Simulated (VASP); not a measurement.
Set up this calculation in VASP 6.6.1, as the native input.

| Quantity | Value |
| --- | --- |
| Task | single point |
| Functional | PBE |
| Potentials or basis | VASP PAW PBE potentials, release 64 (Al, Co, Ni) |
| Cutoff | 520 eV |
| k mesh | 14 × 14 × 4 |
| Occupations | gaussian, width 0.1 eV |
| Spin | no spin polarisation |
| Dipole correction | no |
| k mesh for the DOS | 21 × 21 × 6 |
| Occupations for the DOS | tetrahedron |
| Further INCAR settings | ALGO = Fast; EDIFF = 1e-06 |

The system is Al5Co3Ni2.

```
CELL_PARAMETERS angstrom
2.84559 0.00000 0.00000
0.00000 2.84559 0.00000
0.00000 0.00000 14.58298
ATOMIC_POSITIONS crystal
Al 0.50000 0.50000 0.00000
Al 0.50000 0.50000 0.20402
Al 0.50000 0.50000 0.40145
Al 0.50000 0.50000 0.59855
Al 0.50000 0.50000 0.79598
Co 0.00000 0.00000 0.30307
Co 0.00000 0.00000 0.69693
Co 0.00000 0.00000 0.50000
Ni 0.00000 0.00000 0.89703
Ni 0.00000 0.00000 0.10297
```

These files were run (other wordings do the same):

POSCAR

```
Al5Co3Ni2
1.0
    2.8455945577      0.0000000000      0.0000000000
    0.0000000000      2.8455945577      0.0000000000
    0.0000000000      0.0000000000     14.5829801439
Al Co Ni
5 3 2
Direct
    0.5000000000      0.5000000000      0.0000000000
    0.5000000000      0.5000000000      0.2040219354
    0.5000000000      0.5000000000      0.4014458161
    0.5000000000      0.5000000000      0.5985541839
    0.5000000000      0.5000000000      0.7959780646
    0.0000000000      0.0000000000      0.3030737440
    0.0000000000      0.0000000000      0.6969262560
    0.0000000000      0.0000000000      0.5000000000
    0.0000000000      0.0000000000      0.8970301483
    0.0000000000      0.0000000000      0.1029698517
```

INCAR.step1

```
PREC = Accurate
ENCUT = 520
EDIFF = 1E-6
ISMEAR = 0
SIGMA = 0.1
LREAL = False
LASPH = True
NELM = 60
ALGO = Fast
ISIF = 2
LWAVE = False
LCHARG = True
LMAXMIX = 4
GGA = PE
NBANDS = 42
```

KPOINTS.step1

```
Automatic mesh
0
Gamma
  14 14 4
```

INCAR.step2

```
PREC = Accurate
ENCUT = 520
EDIFF = 1E-6
ISMEAR = -5
SIGMA = 0.1
LREAL = False
LASPH = True
NELM = 60
ALGO = Fast
ISIF = 2
LWAVE = False
LCHARG = False
LMAXMIX = 4
GGA = PE
LORBIT = 11
NEDOS = 2001
ICHARG = 11
```

KPOINTS.step2

```
Automatic mesh
0
Gamma
  21 21 6
```

Potentials or basis: VASP PAW PBE potentials, release 64 (Al, Co, Ni).

Run with:

```console
$ cat potpaw_PBE.64/Al/POTCAR potpaw_PBE.64/Co/POTCAR potpaw_PBE.64/Ni/POTCAR > POTCAR
$ cp INCAR.step1 INCAR
$ cp KPOINTS.step1 KPOINTS
$ mpirun -np 1 vasp_std > vasp.out
$ cp INCAR.step2 INCAR
$ cp KPOINTS.step2 KPOINTS
$ mpirun -np 1 vasp_std > vasp.out
```

It gave:

The valence electrons inside the program's atomic spheres are Al 0.79, 0.81, 0.82 (each value once); Co 8.43, 8.44 (each value once); Ni 9.45.

Caveat: the run has no spin polarisation.

Wall time 36 min on 1 thread of Intel Xeon 8259CL, with other jobs on the host, peak memory 1 GiB.
